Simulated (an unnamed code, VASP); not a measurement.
One calculation of LaAl4Cl3, two programs

File INCAR:

```
SYSTEM = LaAl4Cl3
  ALGO = Normal
  EDIFF = 1E-6
  EDIFFG = -0.04
  ENCUT = 600
  GGA = PE
  IBRION = 2
  ISIF = 3
  ISMEAR = 0
  LASPH = .TRUE.
  LCHARG = .FALSE.
  LREAL = .FALSE.
  LWAVE = .FALSE.
  NELM = 100
  NSW = 90
  PREC = Accurate
  SIGMA = 0.1
```

KPOINTS

```
k-points
0
G
  6 6 2
  0 0 0
```

Contents of POSCAR:

```
LaAl4Cl3
1.0
    4.8236844600      0.0000000000      0.0000000000
   -2.4118422300      4.1774332800      0.0000000000
    0.0000000000      0.0000000000     10.5651112300
La Al Cl
1 4 3
Direct
    0.0000000000      0.0000000000      0.5000000000
    0.3333333300      0.6666666700      0.0000000000
    0.6666666700      0.3333333300      0.0000000000
    0.3333333300      0.6666666700      0.5000000000
    0.6666666700      0.3333333300      0.5000000000
    0.0000000000      0.0000000000      0.0000000000
    0.0000000000      0.0000000000      0.2333299800
    0.0000000000      0.0000000000      0.7666700200
```

Input for the unnamed code:

```yaml
crystal:
  lattice:
    - [4.82368446, 0.0, 0.0]
    - [-2.41184223, 4.17743328, 0.0]
    - [0.0, 0.0, 10.56511123]
  atoms:
    - { symbol: La, position: [0.0, 0.0, 0.5] }
    - { symbol: Al, position: [0.33333333, 0.66666667, 0.0] }
    - { symbol: Al, position: [0.66666667, 0.33333333, 0.0] }
    - { symbol: Al, position: [0.33333333, 0.66666667, 0.5] }
    - { symbol: Al, position: [0.66666667, 0.33333333, 0.5] }
    - { symbol: Cl, position: [0.0, 0.0, 0.0] }
    - { symbol: Cl, position: [0.0, 0.0, 0.23332998] }
    - { symbol: Cl, position: [0.0, 0.0, 0.76667002] }
basis:
  ecutwfc: 420
kpoints:
  mp_grid: { grid: [6, 6, 2] }
hamiltonian:
  xc: pbe
scf:
  occupations: { method: gaussian, width: 0.1 }
  lower_state_search: "off"
output:
  forces: true
  stress: true
  eigenvalues: true
relax:
  adjacent_minimum: "off"
  f_tol: 0.04
  max_steps: 70
  cell: { stress_tol: 0.4 }
```

Alike in both runs: task relaxation of cell and atoms; functional PBE; k mesh 6 × 6 × 2; occupations gaussian, width 0.1 eV; no spin polarisation.

|  | VASP | unnamed code |
| --- | --- | --- |
| version | VASP 6.6.1 | unnamed code |
| potentials or method | VASP PAW PBE potentials, release 64 (La, Al, Cl), cutoff 600 eV | scalar-relativistic, plane waves, PAW |
| valence electrons in the cell | 44 | 44 |

|  | VASP | unnamed code | unnamed code less VASP |
| --- | --- | --- | --- |
| gap on the k mesh at the Fermi level, each at its own relaxed structure (eV) | none | none | - |
| relaxed volume (Å³/atom) | 38.85 | 38.33 | -0.517 |
| relaxed cell length with the largest relative difference (Å) | 5.337 | 5.305 | -0.0324 |

A gap of «none» marks a metal or a gap that the smearing closes.

Spin-orbit coupling is off throughout. Noted on VASP's run: the volume moved by over 15 %.

Cost of the runs:

- unnamed code: 50 s of wall time on 1 thread of an AMD EPYC 7R43 (Zen 3), started by `dft run input.yaml --threads 1 --pin off --max-ram 2560MiB --backend cpu --events-out ev --progress --plain --runs-dir out`.

Each time is that of a single run on a shared host, so it is rough. The unnamed code's time covers its whole relaxation, of 7 steps. The unnamed code was a development build.
